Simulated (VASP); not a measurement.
# Ge (P6_3/mmc) in VASP: notebook

The runs below take Ge through relaxation of cell and atoms, single point, with r2SCAN.

Program: VASP 6.6.1. These are calculated values, not measurements. Logs are shortened: lines on timing, memory, paths and dates and some standing lists are left out, and cuts for length are marked.

## Step 1: The cell of the first run

The structure is hexagonal, space group P6_3/mmc (No. 194). Conventional cell: a = 2.368 Å, b = 2.368 Å, c = 3.739 Å, α = 90.00°, β = 90.00°, γ = 120.00°. Within 3.1 Å of Ge (site symmetry -6m2) lie 12 Ge at 2.32 to 2.37 Å.

This isn't the form of Ge at room conditions, which is diamond.

## Step 2: Relaxation of cell and atoms, r2SCAN

Input file POSCAR:

```
Ge
1.0
    2.3684136645      0.0000000000      0.0000000000
   -1.1842068322      2.0511064001      0.0000000000
    0.0000000000      0.0000000000      3.7385395135
Ge
2
Direct
    0.3333333333      0.6666666667      0.2500000000
    0.6666666667      0.3333333333      0.7500000000
```

Input file INCAR.step1:

```
PREC = Accurate
ENCUT = 600
ISMEAR = 0
SIGMA = 0.1
LREAL = F
LASPH = T
NELM = 80
GGA = PE
ALGO = Normal
EDIFF = 1E-4
LWAVE = T
LCHARG = F
```

Input file INCAR.step2:

```
PREC = Accurate
ENCUT = 600
EDIFF = 1E-7
ISMEAR = 0
SIGMA = 0.1
LREAL = F
LASPH = T
NELM = 80
ALGO = Normal
ISIF = 3
LWAVE = F
LCHARG = F
METAGGA = R2SCAN
LMIXTAU = T
IBRION = 2
NSW = 80
EDIFFG = -0.05
ISTART = 1
```

Input file KPOINTS:

```
regular mesh
0
Gamma
  12 12 6
```

Potentials or basis: VASP PAW PBE potentials, release 64 (Ge_d).

On the command line:

```
cat potpaw_PBE.64/Ge_d/POTCAR > POTCAR
cp INCAR.step1 INCAR
mpirun -np 1 vasp_std > vasp.out
cp INCAR.step2 INCAR
mpirun -np 1 vasp_std > vasp.out
```

OUTCAR:

```text
PREC = Accurate
   ENCUT = 600
   EDIFF = 1E-7
   ISMEAR = 0
   LREAL = F
   LASPH = T
   NELM = 80
   ISIF = 3
   METAGGA = R2SCAN
   IBRION = 2
   NSW = 80
   EDIFFG = -0.05
   ISTART = 1

 ion  position               nearest neighbor table
   1  0.333  0.667  0.250-   2 2.32   2 2.32   2 2.32   2 2.32   2 2.32   2 2.32
   2  0.667  0.333  0.750-   1 2.32   1 2.32   1 2.32   1 2.32   1 2.32   1 2.32

  LATTYP: Found a hexagonal cell.
 ALAT       =     2.3684136645
 C/A-ratio  =     1.5784993853

  Lattice vectors:

 A1 = (   2.3684136645,   0.0000000000,   0.0000000000)
 A2 = (  -1.1842068322,   2.0511064001,   0.0000000000)
 A3 = (   0.0000000000,   0.0000000000,   3.7385395135)

Analysis of symmetry for initial positions (statically):
=====================================================================
 Subroutine PRICEL returns:
 Original cell was already a primitive cell.

 Routine SETGRP: Setting up the symmetry group for a
 hexagonal supercell.

 Subroutine GETGRP returns: Found 24 space group operations
 (whereof 12 operations were pure point group operations)
 out of a pool of 24 trial point group operations.

The static configuration has the point symmetry D_3d.
 The point group associated with its full space group is D_6h.

Analysis of symmetry for dynamics (positions and initial velocities):
=====================================================================
 Subroutine PRICEL returns:
 Original cell was already a primitive cell.

 Routine SETGRP: Setting up the symmetry group for a
 hexagonal supercell.

 Subroutine GETGRP returns: Found 24 space group operations
 (whereof 12 operations were pure point group operations)
 out of a pool of 24 trial point group operations.

The dynamic configuration has the point symmetry D_3d.
 The point group associated with its full space group is D_6h.

 Subroutine INISYM returns: Found 24 space group operations
 (whereof 12 operations are pure point group operations),
 and found     1 'primitive' translations

----------------------------------------------------------------------------------------

                                     Primitive cell

  volume of cell :      18.1613

  direct lattice vectors                    reciprocal lattice vectors
     2.368413664  0.000000000  0.000000000     0.422223539  0.243770874  0.000000000
    -1.184206832  2.051106400  0.000000000     0.000000000  0.487541748  0.000000000
     0.000000000  0.000000000  3.738539514     0.000000000  0.000000000  0.267484133

  length of vectors
     2.368413664  2.368413664  3.738539514     0.487541748  0.487541748  0.267484133

[... 68 lines left out ...]
   NGX,Y,Z   is equivalent  to a cutoff of  14.04, 14.04, 13.34 a.u.
   NGXF,Y,Z  is equivalent  to a cutoff of  28.08, 28.08, 26.68 a.u.
 SYSTEM =  unknown system
   PREC   = accura    normal or accurate (medium, high low for compatibility)
   ISTART =      1    job   : 0-new  1-cont  2-samecut
   ICHARG =      0    charge: 1-file 2-atom 10-const
   ISPIN  =      1    spin polarized calculation?
   LNONCOLLINEAR =      F non collinear calculations
   LSORBIT =      F    spin-orbit coupling
   LASPH  =      T    aspherical Exc in radial PAW
   ENCUT  =  600.0 eV  44.10 Ry    6.64 a.u.   4.73  4.73  7.47*2*pi/ulx,y,z
   NELM   =     80;   NELMIN=  2; NELMDL=  0     # of ELM steps
   EDIFF  = 0.1E-06   stopping-criterion for ELM
   LREAL  =      F    real-space projection
   EDIFFG = -.5E-01   stopping-criterion for IOM
   NSW    =     80    number of steps for IOM
   IBRION =      2    ionic relax: 0-MD 1-quasi-New 2-CG
   NFREE  =      1    steps in history (QN), initial steepest desc. (CG)
   ISIF   =      3    stress and relaxation
   ISYM   =      2    0-nonsym 1-usesym 2-fastsym
   POTIM  = 0.5000    time-step for ionic-motion
   TEBEG  =    0.0;   TEEND  =   0.0 temperature during run
   PSTRESS=    0.0 pullay stress
   NELECT =      28.0000    total number of electrons
   NUPDOWN=      -1.0000    fix difference up-down
   EMIN   =  10.00;   EMAX   =-10.00  energy-range for DOS
   EFERMI =   0.00;   METHOD = LEGACY
   ISMEAR =     0;   SIGMA  =   0.10  broadening in eV -4-tet -1-fermi 0-gaus
   EFERMI_NEDOS =   21; number of points for ismear=-14 and -15
   IALGO  =     38    algorithm
   IMIX   =      4    mixing-type and parameters
     AMIX     =   0.40;   BMIX     =  1.00
     AMIX_MAG =   1.60;   BMIX_MAG =  1.00
  volume/ion in A,a.u.               =       9.08        61.28
  Fermi-wavevector in a.u.,A,eV,Ry     =   1.891233  3.573911 48.664782  3.576761
  Thomas-Fermi vector in A             =   2.932421
   LORBIT       =      0    0 simple, 1 ext, 2 COOP (PROOUT), +10 PAW based schemes
   METAGGA = R2SCAN    functional components
   LHFCALC =     F    Hartree Fock is set to
   AEXX    =    0.0000 exact exchange contribution
   IVDW    =     0    specifies the selected vdW correction
   LEPSILON=     F    determine dielectric tensor
   LRPA    =     F    only Hartree local field effects (RPA)
 conjugate gradient relaxation of ions
 non-spin polarized calculation
 Gauss-broadening in eV      SIGMA  =   0.10
  energy-cutoff  :      600.00
  volume of cell :       18.16
 maximum number of plane-waves:       638
 NGX is ok and might be reduce to    20
   NGX =  9   NGY =  9   NGZ = 15

--------------------------------------- Ionic step        1  -------------------------------------------

 number of electron      27.9999987 magnetization

 Free energy of the ion-electron system (eV)
  ---------------------------------------------------
  ext. energy  EPLUGINS =         0.00000000
  ---------------------------------------------------
  free energy    TOTEN  =       -18.68387270 eV

  energy without entropy =      -18.68240799  energy(sigma->0) =      -18.68314035

 E-fermi :  18.1336     XC(G=0): -17.3901

 val. band max:       18.1240944236   @ k =   0.1667   0.1667   0.0000
 cond. band min:      18.1752864299   @ k =   0.1667   0.1667   0.1667
 fundamental gap:      0.0511920063
 Fermi energy:        18.1336466101
[... 1118 lines left out ...]
  FREE ENERGIE OF THE ION-ELECTRON SYSTEM (eV)
  ---------------------------------------------------
  free  energy   TOTEN  =       -26.2169667369 eV

  energy  without entropy=      -26.2112257011  energy(sigma->0) =      -26.21409622

[... ionic steps 4 to 8 ...]

--------------------------------------- Ionic step        9  -------------------------------------------

 number of electron      27.9999978 magnetization

------------------------ aborting loop because EDIFF is reached ----------------------------------------
[... 67 lines left out ...]
--------------------------------------- Ionic step       11  -------------------------------------------

 number of electron      27.9999993 magnetization

 Free energy of the ion-electron system (eV)
  ---------------------------------------------------
  ext. energy  EPLUGINS =         0.00000000
  ---------------------------------------------------
  free energy    TOTEN  =       -26.56532966 eV

  energy without entropy =      -26.56151000  energy(sigma->0) =      -26.56341983

 E-fermi :   6.6628     XC(G=0): -12.5655

 val. band max:        6.6227748040   @ k =   0.3333   0.2500   0.3333
 cond. band min:       6.7171814785   @ k =   0.4167  -0.0000   0.1667
 fundamental gap:      0.0944066745
 Fermi energy:         6.6628092229
[... 533 lines left out ...]
  FREE ENERGIE OF THE ION-ELECTRON SYSTEM (eV)
  ---------------------------------------------------
  free  energy   TOTEN  =       -26.5653296583 eV

  energy  without entropy=      -26.5615100006  energy(sigma->0) =      -26.56341983

 reached required accuracy - stopping structural energy minimisation
```

Run time: 25 min. Hardware: 1 thread of Intel Xeon Platinum 8259CL at 2.50GHz (Skylake/Cascade Lake), shared host; peak memory 0.16 GiB.

What came out:

| Quantity | Value |
| --- | --- |
| Free energy | -26.5653 eV |
| Relaxed volume | 18.58 Å³/atom |
| Relaxed cell | a = 3.003 Å, b = 3.003 Å, c = 4.758 Å, α = 90.00°, β = 90.00°, γ = 120.00° |
| Space group after relaxing (to 0.1 Å) | P6_3/mmc (No. 194) |
| Pressure after relaxing | 0.1 GPa |
| Band gap on the k mesh | zero (bands 14 and 15 overlap by 10.20 eV) |

Final structure:
```
CELL_PARAMETERS angstrom
3.00263 0.00000 0.00000
-1.50131 2.60035 0.00000
0.00000 0.00000 4.75831
ATOMIC_POSITIONS crystal
Ge 0.33333 0.66667 0.25000
Ge 0.66667 0.33333 0.75000
```

Caveat: the volume moved by over 15 % at a fixed basis, so the end points are rough; the PAW data sets were made with another functional, which shifts forces and pressure a little.

## Step 3: Single point, r2SCAN

This run uses another cell than the first one, of 18.74 Å³/atom.

Input file POSCAR:

```
Ge
1.0
    3.0090159814      0.0000000000      0.0000000000
   -1.5045079907      2.6058842803      0.0000000000
    0.0000000000      0.0000000000      4.7793863785
Ge
2
Direct
    0.3333333333      0.6666666667      0.2500000000
    0.6666666667      0.3333333333      0.7500000000
```

Input file INCAR.step1:

```
SYSTEM = Ge
ALGO = Normal ; EDIFF = 1E-4
ENCUT = 520 ; GGA = PE
ISMEAR = 0 ; LASPH = .True.
LCHARG = .False. ; LREAL = .False.
LWAVE = .True. ; NBANDS = 21
NELM = 80 ; PREC = Accurate
SIGMA = 0.1
```

Input file INCAR.step2:

```
SYSTEM = Ge
ALGO = Normal ; EDIFF = 1E-6
ENCUT = 520 ; ISIF = 2
ISMEAR = 0 ; ISTART = 1
LASPH = .True. ; LCHARG = .False.
LMIXTAU = .True. ; LREAL = .False.
LWAVE = .False. ; METAGGA = R2SCAN
NBANDS = 21 ; NELM = 80
PREC = Accurate ; SIGMA = 0.1
```

Input file KPOINTS:

```
k-points
0
Gamma
  18 18 10
  0 0 0
```

Potentials or basis: VASP PAW PBE potentials, release 64 (Ge_d).

On the command line:

```
cat potpaw_PBE.64/Ge_d/POTCAR > POTCAR
cp INCAR.step1 INCAR
mpirun -np 1 vasp_std > vasp.out
cp INCAR.step2 INCAR
mpirun -np 1 vasp_std > vasp.out
```

It took 5.9 min on 1 thread of Intel Xeon Platinum 8259CL at 2.50GHz (Skylake/Cascade Lake), shared host; peak memory 0.26 GiB.

Results (log left out):

```yaml
Free_energy: -26.5921 eV
Pressure: -0.2 GPa
Band_gap_on_the_k_mesh: zero (bands 14 and 15 overlap by 10.11 eV)
```

Stress tensor (GPa, compression positive):
```
-0.24  0.00  0.00
 0.00 -0.24  0.00
 0.00  0.00 -0.05
```

Levels at points of the mesh, in eV from the Fermi level:
```tsv
k point	band 12	band 13	band 14	band 15	band 16	band 17
(0.00, 0.00, 0.00)	-7.91	-5.82	6.78	6.78	8.94	8.94
(0.50, 0.00, 0.00)	-7.44	-2.48	-1.49	-1.09	1.47	2.47
(0.00, 0.00, 0.50)	-12.22	1.78	1.78	7.95	7.95	7.95
(0.50, 0.00, 0.50)	-7.37	-5.20	-5.20	4.18	4.18	5.08
```

Caveat: the PAW data sets were made with another functional, which shifts forces and pressure a little.

The gap in the log of VASP goes by the Fermi energy; the results here count the filled bands.